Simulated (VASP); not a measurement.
# Fe4Si (Fmmm) in VASP: a series of runs, part 2 of 2

VASP 6.6.1. Earlier steps stand in the parts before.

**4. Single point, PBEsol, collinear spin, ferromagnetic start**

This run uses another cell than the first one, of 10.98 Å³/atom.

File INCAR:

```
PREC = Accurate
ENCUT = 520
EDIFF = 1E-6
ISMEAR = -1
SIGMA = 0.05
LREAL = False
LASPH = True
NELM = 150
ALGO = Normal
ISIF = 2
LWAVE = False
LCHARG = False
ISPIN = 2
MAGMOM = 3 3 3 3 0
LORBIT = 11
LMAXMIX = 4
GGA = PS
NBANDS = 30
```

File KPOINTS:

```
regular mesh
0
Gamma
  11 11 11
```

File POSCAR:

```
Fe4Si
1.0
    0.0000000000      1.9862185899      9.2730961440
    1.4908360172      0.0000000000      9.2730961440
    1.4908360172      1.9862185899      0.0000000000
Fe Si
4 1
Direct
    0.5940690000      0.5940690000      0.4059310000
    0.1979710000      0.1979710000      0.8020290000
    0.8020290000      0.8020290000      0.1979710000
    0.4059310000      0.4059310000      0.5940690000
    0.0000000000      0.0000000000      0.0000000000
```

Potentials or basis: VASP PAW PBE potentials, release 64 (Fe, Si).

Started as:

```
cat potpaw_PBE.64/Fe/POTCAR potpaw_PBE.64/Si/POTCAR > POTCAR
mpirun -np 1 vasp_std > vasp.out
```

OUTCAR:

```text
PREC = Accurate
   ENCUT = 520
   EDIFF = 1E-6
   ISMEAR = -1
   LREAL = False
   LASPH = True
   NELM = 150
   ISIF = 2
   ISPIN = 2
   LORBIT = 11
   GGA = PS

 ion  position               nearest neighbor table
   1  0.594  0.594  0.406-   5 2.29   5 2.29   2 2.44   2 2.44   5 2.64   5 2.64   2 2.77   2 2.77

   2  0.198  0.198  0.802-   1 2.44   1 2.44   3 2.44   3 2.44   1 2.77   1 2.77   3 2.77   3 2.77

   3  0.802  0.802  0.198-   4 2.44   4 2.44   2 2.44   2 2.44   4 2.77   4 2.77   2 2.77   2 2.77

   4  0.406  0.406  0.594-   5 2.29   5 2.29   3 2.44   3 2.44   5 2.64   5 2.64   3 2.77   3 2.77

   5  0.000  0.000  0.000-   1 2.29   1 2.29   4 2.29   4 2.29   4 2.64   1 2.64   1 2.64   4 2.64

  LATTYP: Found a face centered orthorhombic cell.
 ALAT       =     2.9816720344
 B/A-ratio  =     1.3322850850
 C/A-ratio  =     6.2200644719

  Lattice vectors:

 A1 = (   0.0000000000,   1.9862185899,   9.2730961440)
 A2 = (   1.4908360172,   0.0000000000,   9.2730961440)
 A3 = (   1.4908360172,   1.9862185899,   0.0000000000)

Analysis of symmetry for initial positions (statically):
=====================================================================
 Subroutine PRICEL returns:
 Original cell was already a primitive cell.

 Routine SETGRP: Setting up the symmetry group for a
 face centered orthorhombic supercell.

 Subroutine GETGRP returns: Found  8 space group operations
 (whereof  8 operations were pure point group operations)
 out of a pool of  8 trial point group operations.

The static configuration has the point symmetry D_2h.

Analysis of symmetry for dynamics (positions and initial velocities):
=====================================================================
 Subroutine PRICEL returns:
 Original cell was already a primitive cell.

 Routine SETGRP: Setting up the symmetry group for a
 face centered orthorhombic supercell.

 Subroutine GETGRP returns: Found  8 space group operations
 (whereof  8 operations were pure point group operations)
 out of a pool of  8 trial point group operations.

The dynamic configuration has the point symmetry D_2h.

Analysis of structural, dynamic, and magnetic symmetry:
=====================================================================
 Subroutine PRICEL returns:
 Original cell was already a primitive cell.

 Routine SETGRP: Setting up the symmetry group for a
 face centered orthorhombic supercell.

 Subroutine GETGRP returns: Found  8 space group operations
 (whereof  8 operations were pure point group operations)
 out of a pool of  8 trial point group operations.

The overall configuration has the point symmetry D_2h.

 Subroutine INISYM returns: Found  8 space group operations
 (whereof  8 operations are pure point group operations),
 and found     1 'primitive' translations

[... 94 lines left out ...]
   ISPIN  =      2    spin polarized calculation?
   LNONCOLLINEAR =      F non collinear calculations
   LSORBIT =      F    spin-orbit coupling
   LASPH  =      T    aspherical Exc in radial PAW
   ENCUT  =  520.0 eV  38.22 Ry    6.18 a.u.  17.63 17.46  4.62*2*pi/ulx,y,z
   NELM   =    150;   NELMIN=  2; NELMDL= -5     # of ELM steps
   EDIFF  = 0.1E-05   stopping-criterion for ELM
   LREAL  =      F    real-space projection
   EDIFFG = 0.1E-04   stopping-criterion for IOM
   NSW    =      0    number of steps for IOM
   IBRION =     -1    ionic relax: 0-MD 1-quasi-New 2-CG
   NFREE  =      0    steps in history (QN), initial steepest desc. (CG)
   ISIF   =      2    stress and relaxation
   ISYM   =      2    0-nonsym 1-usesym 2-fastsym
   POTIM  = 0.5000    time-step for ionic-motion
   TEBEG  =    0.0;   TEEND  =   0.0 temperature during run
   PSTRESS=    0.0 pullay stress
   NELECT =      36.0000    total number of electrons
   NUPDOWN=      -1.0000    fix difference up-down
   EMIN   =  10.00;   EMAX   =-10.00  energy-range for DOS
   EFERMI =   0.00;   METHOD = LEGACY
   ISMEAR =    -1;   SIGMA  =   0.05  broadening in eV -4-tet -1-fermi 0-gaus
   EFERMI_NEDOS =   21; number of points for ismear=-14 and -15
   IALGO  =     38    algorithm
   IMIX   =      4    mixing-type and parameters
     AMIX     =   0.40;   BMIX     =  1.00
     AMIX_MAG =   1.60;   BMIX_MAG =  1.00
  volume/ion in A,a.u.               =      10.98        74.12
  Fermi-wavevector in a.u.,A,eV,Ry     =   1.422127  2.687431 27.517045  2.022446
  Thomas-Fermi vector in A             =   2.542864
   LORBIT       =     11    0 simple, 1 ext, 2 COOP (PROOUT), +10 PAW based schemes
   GGA     = PS    functional components
   LHFCALC =     F    Hartree Fock is set to
   AEXX    =    0.0000 exact exchange contribution
   IVDW    =     0    specifies the selected vdW correction
   LEPSILON=     F    determine dielectric tensor
   LRPA    =     F    only Hartree local field effects (RPA)
 spin polarized calculation
  energy-cutoff  :      520.00
  volume of cell :       54.92
 maximum number of plane-waves:      1509
   NGX = 35   NGY = 35   NGZ =  9

 number of electron      36.0000001 magnetization      10.1087161

 number of electron      36.0000001 magnetization       8.3363472

 Free energy of the ion-electron system (eV)
  ---------------------------------------------------
  ext. energy  EPLUGINS =         0.00000000
  ---------------------------------------------------
  free energy    TOTEN  =       -41.89273063 eV

  energy without entropy =      -41.86117034  energy(sigma->0) =      -41.87695048

 E-fermi :   7.8023     XC(G=0): -13.2369

 val. band max:        7.8010821380   @ k =  -0.0909   0.1818   0.0909
 cond. band min:       7.8053633589   @ k =   0.3636   0.1818   0.1818
 fundamental gap:      0.0042812209
 Fermi energy:         7.8023335330

 spin component 1

 k-point     1 :       0.0000    0.0000    0.0000
  band No.  band energies     occupation
      1      -6.1031      1.00000
      2      -0.6154      1.00000
      3      -0.1211      1.00000
      4       2.3870      1.00000
      5       2.6824      1.00000
      6       3.9926      1.00000
[... 781 lines left out ...]
     29      16.1808      0.00000
     30      17.2564      0.00000

 [... further k-points ...]

 spin component 2

 k-point     1 :       0.0000    0.0000    0.0000
  band No.  band energies     occupation
      1      -6.1134      1.00000
      2      -0.4039      1.00000
      3       0.1715      1.00000
      4       3.3185      1.00000
      5       3.4708      1.00000
      6       5.6282      1.00000
[... 781 lines left out ...]
     29      16.8187      0.00000
     30      17.7065      0.00000

 [... further k-points ...]

------------------------ aborting loop because EDIFF is reached ----------------------------------------

  FORCE on cell =-STRESS in cart. coord.  units (eV):
  Direction    XX          YY          ZZ          XY          YZ          ZX
  --------------------------------------------------------------------------------------
  -------------------------------------------------------------------------------------
  Total        1.0536611      0.2729134      0.9555465      0.0000000      0.0000000      0.0000000
  in kB       30.7397164      7.9620306     27.8773018      0.0000000      0.0000000      0.0000000
  external PRESSURE =      22.1930163 kB  Pullay stress =       0.0000000 kB

 VOLUME and BASIS-vectors are now :
 -----------------------------------------------------------------------------
  energy-cutoff  :      520.00
  volume of cell :       54.92
      direct lattice vectors                 reciprocal lattice vectors
     0.000000000  1.986218590  9.273096144    -0.335382292  0.251734629  0.053919424
     1.490836017  0.000000000  9.273096144     0.335382292 -0.251734629  0.053919424
     1.490836017  1.986218590  0.000000000     0.335382292  0.251734629 -0.053919424

 POSITION                                       TOTAL-FORCE (eV/Angst)
 -----------------------------------------------------------------------------------
      1.49084      1.98622     11.01772         0.000000      0.000000      0.210749
      1.49084      1.98622      3.67161         0.000000      0.000000      0.037032
      1.49084      1.98622     14.87458         0.000000      0.000000     -0.037032
      1.49084      1.98622      7.52847         0.000000      0.000000     -0.210749
      0.00000      0.00000      0.00000         0.000000      0.000000      0.000000
 -----------------------------------------------------------------------------------
    total drift:                               -0.000000     -0.000000      0.000000

  FREE ENERGIE OF THE ION-ELECTRON SYSTEM (eV)
  ---------------------------------------------------
  free  energy   TOTEN  =       -41.8927306299 eV

  energy  without entropy=      -41.8611703352  energy(sigma->0) =      -41.87695048

 total charge

# of ion       s       p       d       tot
------------------------------------------
    1        0.487   0.605   6.412   7.505
    2        0.488   0.542   6.228   7.257
    3        0.488   0.542   6.228   7.257
    4        0.487   0.605   6.412   7.505
    5        0.741   0.939   0.000   1.680
--------------------------------------------------
tot          2.691   3.233  25.281  31.205

 magnetization (x)

# of ion       s       p       d       tot
------------------------------------------
    1       -0.006  -0.016   1.770   1.748
    2       -0.008  -0.043   2.489   2.439
    3       -0.008  -0.043   2.489   2.439
    4       -0.006  -0.016   1.770   1.748
    5       -0.010  -0.044   0.000  -0.054
--------------------------------------------------
tot         -0.036  -0.164   8.518   8.318
```

OSZICAR:

```text
N       E                     dE             d eps       ncg     rms          rms(c)
DAV:   1     0.259575656612E+03    0.25958E+03   -0.15151E+04 25976   0.148E+03
DAV:   2    -0.297884853718E+02   -0.28936E+03   -0.27069E+03 25920   0.323E+02
DAV:   3    -0.465193937050E+02   -0.16731E+02   -0.15348E+02 29686   0.104E+02
DAV:   4    -0.468987194302E+02   -0.37933E+00   -0.37755E+00 31928   0.154E+01
DAV:   5    -0.469072321132E+02   -0.85127E-02   -0.85108E-02 30644   0.195E+00    0.274E+01
DAV:   6    -0.439280780326E+02    0.29792E+01   -0.47286E+01 30758   0.955E+01    0.169E+01
DAV:   7    -0.431967243479E+02    0.73135E+00   -0.16169E+01 34556   0.676E+01    0.202E+01
DAV:   8    -0.433003887741E+02   -0.10366E+00   -0.22620E+01 32556   0.721E+01    0.157E+01
DAV:   9    -0.418535791381E+02    0.14468E+01   -0.39397E+00 36362   0.326E+01    0.421E+00
DAV:  10    -0.418857907832E+02   -0.32212E-01   -0.45402E-01 33226   0.736E+00    0.187E+00
DAV:  11    -0.418880062082E+02   -0.22154E-02   -0.53107E-02 36608   0.214E+00    0.111E+00
DAV:  12    -0.418898377080E+02   -0.18315E-02   -0.43201E-03 29748   0.702E-01    0.595E-01
DAV:  13    -0.418924498761E+02   -0.26122E-02   -0.38518E-03 36154   0.920E-01    0.204E-01
DAV:  14    -0.418925964059E+02   -0.14653E-03   -0.46747E-04 30644   0.241E-01    0.119E-01
DAV:  15    -0.418927148387E+02   -0.11843E-03   -0.57397E-05 31470   0.742E-02    0.966E-02
DAV:  16    -0.418927299951E+02   -0.15156E-04   -0.55822E-05 40640   0.107E-01    0.188E-02
DAV:  17    -0.418927306299E+02   -0.63485E-06   -0.64377E-06 29156   0.277E-02
   1 F= -.41892731E+02 E0= -.41876950E+02  d E =-.315603E-01  mag=     8.3367
```

It took 45 min on 1 thread of Oxide Virtual Turin-like, shared host; peak memory 0.67 GiB.

What came out:

```yaml
Free_energy: -41.8927 eV
Pressure: 2.2 GPa
Largest_force: 0.211 eV/Å
Net_moment: 8.34 μB per cell
Site_moments: Fe +1.75, +2.44 (each value once); Si -0.05 μB
Valence_electrons_inside_the_program's_atomic_spheres: Fe 7.50, 7.26 (each value once); Si 1.68
```

Forces on the atoms (eV/Å):
```
Fe   0.000  0.000  0.211
Fe   0.000  0.000  0.037
Fe   0.000  0.000 -0.037
Fe   0.000  0.000 -0.211
Si   0.000  0.000  0.000
```

Stress tensor (GPa, compression positive):
```
3.07 0.00 0.00
0.00 0.80 0.00
0.00 0.00 2.79
```

Caveat: the PAW data sets were made with another functional, which shifts forces and pressure a little.

**5. The runs side by side**

| fixed moment (μB) | cell | k mesh | pressure (GPa) | moment (μB) | largest force (eV/Å) |
| --- | --- | --- | --- | --- | --- |
| 24.0 | a = 9.681, b = 9.588, c = 2.535 Å, angles 84.5, 80.4, 15.1°, 5 atoms | 9 × 9 × 9 | 144.2 | 24.00 | 1.42 |
| 15.0 | a = 9.681, b = 9.588, c = 2.535 Å, angles 84.5, 80.4, 15.1°, 5 atoms | 9 × 9 × 9 | 33.0 | 15.00 | 1.71 |
| - | a = 9.483, b = 9.392, c = 2.483 Å, angles 84.5, 80.4, 15.1°, 5 atoms | 11 × 11 × 11 | 2.2 | 8.34 | 0.21 |

Alike in all rows: task single point; level PBEsol; potentials or basis VASP PAW PBE potentials, release 64 (Fe, Si); spin collinear, ferromagnetic start; cutoff (eV) 520; smearing fermi-dirac 0.05 eV.

Caveats: the PAW data sets were made with another functional, which shifts forces and pressure a little; the total moment is fixed, so each spin has its own Fermi level and the state may be an excited one (at least some runs); the stress differs along the axes, from 124 to 160 GPa (at least some runs); the stress differs along the axes, from 21 to 41 GPa (at least some runs).

Total energies depend on the potentials used, so only differences within one code and one set of settings carry meaning.
